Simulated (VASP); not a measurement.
Set up this calculation in VASP 6.6.1, as the native input.

- Task: single point
- Functional: PBE
- Potentials or basis: VASP PAW PBE potentials, release 64 (Ba_sv, Ti_sv, O)
- Cutoff: 520 eV
- k mesh: 6 × 6 × 6
- Occupations: gaussian, width 0.01 eV
- Spin: no spin polarisation
- Dipole correction: no
- Further INCAR settings: ALGO = Normal; EDIFF = 1e-06; NBANDS = 28

The structure of BaTiO3 lies in POSCAR:

```
BaTiO3
1.0
    3.9726372491      0.0000000000      0.0000000000
    0.0000000000      2.8903542868      2.9158685419
    0.0000000000     -2.8903542868      2.9158685419
Ba Ti O
1 1 3
Direct
    0.0000000000      0.0117178196      0.0117178196
    0.5000000000      0.5279341930      0.5279341930
    0.0000000000      0.4874475652      0.4874475652
    0.5000000000      0.4932581923      0.9765222300
    0.5000000000      0.9765222300      0.4932581923
```

These files were run (other wordings do the same):

INCAR

```
PREC     = Accurate       # precision mode
ENCUT    = 520            # plane-wave cutoff, eV
EDIFF    = 1E-6           # SCF threshold, eV
ISMEAR   = 0              # smearing method
SIGMA    = 0.01           # smearing width, eV
LREAL    = F              # projectors in reciprocal space
LASPH    = T              # aspherical terms in the spheres
NELM     = 100            # most SCF steps
ALGO     = Normal         # electronic algorithm
ISIF     = 2              # what is computed and relaxed
LWAVE    = F              # write WAVECAR
LCHARG   = F              # write CHGCAR
GGA      = PE             # functional
NBANDS   = 28             # bands
```

KPOINTS

```
Automatic mesh
0
Gamma
  6 6 6
```

Potentials or basis: VASP PAW PBE potentials, release 64 (Ba_sv, Ti_sv, O).

The run is started by

```bash
$ cat potpaw_PBE.64/Ba_sv/POTCAR potpaw_PBE.64/Ti_sv/POTCAR potpaw_PBE.64/O/POTCAR > POTCAR
$ mpirun -np 1 vasp_std > vasp.out
```

Results of the run:

* Pressure: 1.6 GPa
* Largest force: 0.092 eV/Å
* Band gap on the k mesh: 2.35 eV (least direct gap 2.89 eV)

Caveat: spin-orbit coupling is left out, which moves the levels of the heavy elements.

It took 77 s on 1 thread of Intel(R) Xeon(R) 6975P-C (Granite Rapids) (shared host), peak memory 0.24 GiB.
